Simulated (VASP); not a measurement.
A run of VASP 6.6.1:

The input INCAR:

```
PREC = Accurate
ENCUT = 520
EDIFF = 1E-7
ISMEAR = -1
SIGMA = 0.1
LREAL = False
LASPH = True
NELM = 60
ALGO = Normal
ISIF = 2
LWAVE = False
LCHARG = False
GGA = PE
NBANDS = 21
```

KPOINTS

```
regular mesh
0
Gamma
  14 14 14
```

The input POSCAR:

```
Sn
1.0
    0.0000000000      3.2376509584      3.2376509584
    3.2376509584      0.0000000000      3.2376509584
    3.2376509584      3.2376509584      0.0000000000
Sn
2
Direct
    0.5000000000      0.5000000000      0.5000000000
    0.7500000000      0.7500000000      0.7500000000
```

Potentials or basis: VASP PAW PBE potentials, release 64 (Sn_d).

Launch:

```sh
$ cat potpaw_PBE.64/Sn_d/POTCAR > POTCAR
$ mpirun -np 1 vasp_std > vasp.out
```

Hardware: 1 thread of AMD EPYC 7R13 Processor (Zen 3) (shared host).

Task: How long does it take, and how much memory?

Result: Wall time 2.2 min on 1 thread of AMD EPYC 7R13 Processor (Zen 3), with other jobs on the host, peak memory 0.24 GiB. Counts: scf iterations 13, k points 104.
